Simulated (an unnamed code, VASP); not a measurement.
WC: VASP beside the unnamed code

The input POSCAR:

```
WC
1.0
    2.9635046684      0.0000000000      0.0000000000
   -1.4817523342      2.5664703270      0.0000000000
    0.0000000000      0.0000000000      2.8922337321
W C
1 1
Direct
    0.0000000000      0.0000000000      0.0000000000
    0.6666666667      0.3333333333      0.5000000000
```

File INCAR.step1:

```
SYSTEM = WC
PREC     = Accurate       ! precision mode
ENCUT    = 1430           ! plane-wave cutoff, eV
ISMEAR   = -1             ! smearing method
SIGMA    = 0.05           ! smearing width, eV
LREAL    = .False.        ! projectors in reciprocal space
LASPH    = .True.         ! aspherical terms in the spheres
NELM     = 120            ! most SCF steps
NBANDS   = 16             ! bands
GGA      = PE             ! functional
ALGO     = Normal         ! electronic algorithm
EDIFF    = 1E-5           ! SCF threshold, eV
LWAVE    = .True.         ! write WAVECAR
LCHARG   = .False.        ! write CHGCAR
GGA_COMPAT= .False.
```

File INCAR.step2:

```
SYSTEM = WC
PREC     = Accurate       ! precision mode
ENCUT    = 1430           ! plane-wave cutoff, eV
EDIFF    = 1E-6           ! SCF threshold, eV
ISMEAR   = -1             ! smearing method
SIGMA    = 0.05           ! smearing width, eV
LREAL    = .False.        ! projectors in reciprocal space
LASPH    = .True.         ! aspherical terms in the spheres
NELM     = 120            ! most SCF steps
ALGO     = Normal         ! electronic algorithm
ISIF     = 2              ! what is computed and relaxed
LWAVE    = .False.        ! write WAVECAR
LCHARG   = .True.         ! write CHGCAR
METAGGA  = R2SCAN         ! meta-GGA
LMIXTAU  = .True.       
LELF     = .True.         ! ELF
LVHAR    = .True.       
NBANDS   = 16             ! bands
ISTART   = 1            
GGA_COMPAT= .False.
```

The input KPOINTS:

```
Automatic mesh
0
Gamma
  10 10 9
  0 0 0
```

The input input.yaml:

```yaml
crystal:
  lattice:
    - [2.9635046684, 0.0, 0.0]
    - [-1.4817523342, 2.566470327, 0.0]
    - [0.0, 0.0, 2.8922337321]
  atoms:
    - { symbol: W, position: [0.0, 0.0, 0.0] }
    - { symbol: C, position: [0.6666666667, 0.3333333333, 0.5] }
hamiltonian:
  xc: r2scan
  pseudopotentials: { kind: paw }
kpoints:
  mp_grid: { grid: [10, 10, 9] }
scf:
  occupations: { method: fermi_dirac, width: 0.05 }
output:
  forces: true
  stress: true
  eigenvalues: true
  write_density: true
  write_potential: true
  elf: true
  volumetric_format: npy
```

Alike in both runs: task single point; functional r2SCAN; k mesh 10 × 10 × 9; occupations fermi-dirac, width 0.05 eV; no spin polarisation.

```csv
,VASP,unnamed code
version,VASP 6.6.1,unnamed code
potentials or method,"VASP PAW PBE potentials, release 64 (W_sv, C_h)",unnamed-code PAW
plane-wave cutoff (eV),1430,500
valence electrons in the cell,18,18
```

```csv
,VASP,unnamed code,unnamed code less VASP
gap on the k mesh at the Fermi level (eV),none,none,-
pressure (GPa),-18.3,-19.8,-1.49
"traceless stress, the component that is largest in VASP (GPa)",-3.24,-3.43,-0.190
```

VASP's potentials were made for PBE, not for r2SCAN. A gap of «none» marks a metal or a gap that the smearing closes.

Spin-orbit coupling is off throughout.

Run times:

|  | VASP | unnamed code |
| --- | --- | --- |
| wall time | not given | 7.6 s |
| run on | 1 core | 2 threads |
| processor | AMD EPYC 7R43 (Zen 3) | Intel Xeon at 2.5 GHz (Skylake/Cascade Lake) |
| launch command | `mpirun -np 1 vasp_std > vasp.out` | `dft run input.yaml --threads 2 --pin off --max-ram 5632MiB --backend cpu --events-out ev --progress --plain --runs-dir out` |

Each time is that of a single run on a shared host, so it is rough. A time includes anything else that the run computed. The unnamed code was a development build. These times show the scale of the cost.
